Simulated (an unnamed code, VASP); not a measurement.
## Ni in VASP and in the unnamed code

```xyz
2
Lattice="0.0000 2.2962 2.2962 2.2962 0.0000 2.2962 2.2962 2.2962 0.0000" Properties=species:S:1:pos:R:3 pbc="T T T"
Ni    2.2962    2.2962    2.2962
Ni    3.4443    3.4443    3.4443
```

Alike in both runs: task relaxation of cell and atoms; functional PBEsol; k mesh 6 × 6 × 6; occupations gaussian, width 0.1 eV; collinear spin.

|  | VASP | unnamed code |
| --- | --- | --- |
| version | VASP 6.6.1 | unnamed code |
| potentials or method | VASP PAW PBE potentials, release 64 (Ni), cutoff 600 eV | scalar-relativistic, plane waves, PAW |
| valence electrons in the cell | 20 | 36 |

|  | VASP | unnamed code | unnamed code less VASP |
| --- | --- | --- | --- |
| gap on the k mesh at the Fermi level, each at its own relaxed structure (eV) | none | none | - |
| net moment per atom (μB) | 0.80 | 0.81 | +0.009 |
| size of the moment on the site where the two differ most (μB) | 0.80 | 0.84 | +0.040 |
| relaxed volume (Å³/atom) | 15.70 | 15.72 | +0.021 |
| relaxed cell length with the largest relative difference (Å) | 3.541 | 3.543 | +0.0016 |

VASP's potentials were made for PBE, not for PBEsol. Site moments also hang on the region over which each program counts them. A gap of «none» marks a metal or a gap that the smearing closes. VASP's potentials hold 20 valence electrons a cell and the unnamed code's 36, so a difference there can come from the potentials and not from the codes.

The k mesh is coarse, so the values compare programs but aren't converged. Noted on VASP's run: the volume moved by over 15 %.
